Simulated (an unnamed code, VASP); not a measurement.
# WS2: VASP beside the unnamed code

```
S W
1.0
     3.15357    0.00000    0.00000
    -1.57678    2.73107    0.00000
     0.00000    0.00000   24.34000
S W
2 1
Direct
  0.66667 0.33333 0.31048
  0.66667 0.33333 0.43796
  0.33333 0.66667 0.37416
```

Alike in both runs: task single point; functional LDA; k mesh 12 × 12 × 1; occupations gaussian, width 0.04 eV; no spin polarisation.

|  | VASP | unnamed code |
| --- | --- | --- |
| version | VASP 6.6.1 | unnamed code |
| potentials or method | VASP PAW LDA potentials, release 64 (S, W_sv), cutoff 400 eV | scalar-relativistic, plane waves, PAW |
| valence electrons in the cell | 26 | 26 |

|  | VASP | unnamed code | unnamed code less VASP |
| --- | --- | --- | --- |
| gap on the k mesh at the Fermi level (eV) | 1.87 | 1.86 | -0.010 |
| least direct gap on the mesh (eV) | 1.87 | 1.86 | -0.010 |
| rms of the force components (eV/Å) | 0.022 | 0.022 | +0.0002 |

The unnamed code warns that its potentials were made for another functional, while VASP's fit it. LDA's correlation is that of Perdew and Zunger in VASP and of Perdew and Wang (1992) in the unnamed code. The unnamed code's warnings: xc potential rough in thin density.

Neither program's run includes spin-orbit coupling.

How long it took:

- unnamed code: 6.2 s of wall time on 2 threads of an Intel Xeon Platinum 8175M (Skylake/Cascade Lake), started by `dft run input.yaml --threads 2 --pin off --max-ram 5120MiB --backend cpu --events-out ev --progress --plain --runs-dir out`.

Each time is that of a single run on a shared host, so it is rough. A run may also have computed things that aren't shown. The unnamed code was a development build.
